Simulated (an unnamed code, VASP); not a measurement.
**Two plane-wave programs on ZrB**

Contents of INCAR:

```
SYSTEM = ZrB
ALGO     = Normal         ! electronic algorithm
EDIFF    = 1E-6           ! SCF threshold, eV
EDIFFG   = -0.01          ! ionic threshold
ENCUT    = 600            ! plane-wave cutoff, eV
GGA      = CA             ! functional
IBRION   = 2              ! ionic algorithm
ISIF     = 3              ! what is computed and relaxed
ISMEAR   = -1             ! smearing method
LASPH    = .True.         ! aspherical terms in the spheres
LCHARG   = .False.        ! write CHGCAR
LDAU     = .True.         ! DFT+U
LDAUJ    = 0 0          
LDAUL    = 2 -1           ! shell
LDAUPRINT= 1            
LDAUTYPE = 2            
LDAUU    = 5 0            ! U, eV
LMAXMIX  = 4              ! l up to which the mixer works
LREAL    = .False.        ! projectors in reciprocal space
LWAVE    = .False.        ! write WAVECAR
NELM     = 150            ! most SCF steps
NSW      = 60             ! ionic steps
PREC     = Accurate       ! precision mode
SIGMA    = 0.05           ! smearing width, eV
```

Contents of KPOINTS:

```
k-points
0
Gamma
  10 10 10
  0 0 0
```

Contents of POSCAR:

```
ZrB
1.0
    0.0000000000      2.3250000000      2.3250000000
    2.3250000000      0.0000000000      2.3250000000
    2.3250000000      2.3250000000      0.0000000000
Zr B
1 1
Direct
    0.0000000000      0.0000000000      0.0000000000
    0.5000000000      0.5000000000      0.5000000000
```

Contents of input.yaml:

```yaml
crystal:
  lattice:
    - [0.0, 2.325, 2.325]
    - [2.325, 0.0, 2.325]
    - [2.325, 2.325, 0.0]
  atoms:
    - { symbol: Zr, position: [0.0, 0.0, 0.0] }
    - { symbol: B, position: [0.5, 0.5, 0.5] }
hamiltonian:
  xc: lda
  pseudopotentials: { kind: paw }
  hubbard: { sites: [{ species: Zr, l: d, u_eff: 5.0 }] }
kpoints:
  mp_grid: { grid: [10, 10, 10] }
scf:
  occupations: { method: fermi_dirac, width: 0.05 }
output:
  forces: true
  stress: true
  eigenvalues: true
  write_density: true
  write_potential: true
  elf: true
  volumetric_format: npy
relax:
  f_tol: 0.01
  max_steps: 40
  cell: { stress_tol: 0.05 }
```

Alike in both runs: task relaxation of cell and atoms; functional LDA; k mesh 10 × 10 × 10; occupations fermi-dirac, width 0.05 eV; no spin polarisation; Hubbard terms Zr d U = 5.0 eV.

```csv
,VASP,unnamed code
version,VASP 6.6.1,unnamed code
potentials or method,"VASP PAW LDA potentials, release 64 (Zr_sv, B)",unnamed-code PAW
plane-wave cutoff (eV),600,420
valence electrons in the cell,15,15
```

|  | VASP | unnamed code | unnamed code less VASP |
| --- | --- | --- | --- |
| gap on the k mesh at the Fermi level, each at its own relaxed structure (eV) | none | none | - |
| relaxed volume (Å³/atom) | 15.07 | 14.73 | -0.343 |
| relaxed cell length with the largest relative difference (Å) | 3.493 | 3.467 | -0.0267 |

LDA's correlation is that of Perdew and Zunger in VASP and of Perdew and Wang (1992) in the unnamed code. The programs project onto different local orbitals, so the same U acts differently, and such runs can settle in different states. A gap of «none» marks a metal or a gap that the smearing closes.

Noted on VASP's run: the volume moved by over 15 %. Noted on the unnamed code's run: the volume moved by over 15 %; the plane-wave basis is chosen anew once the cell has moved, so the energies of steps on either side of that aren't comparable.

Run times:

- unnamed code: 5.5 s of wall time on 2 threads of an Arm Neoverse V2, started by `dft run input.yaml --threads 2 --pin off --max-ram 5632MiB --backend cpu --events-out ev --progress --plain --runs-dir out`.

Each run was timed once on a shared host, so it is rough. The unnamed code's time covers its whole relaxation, of 7 steps. The unnamed code was a development build.
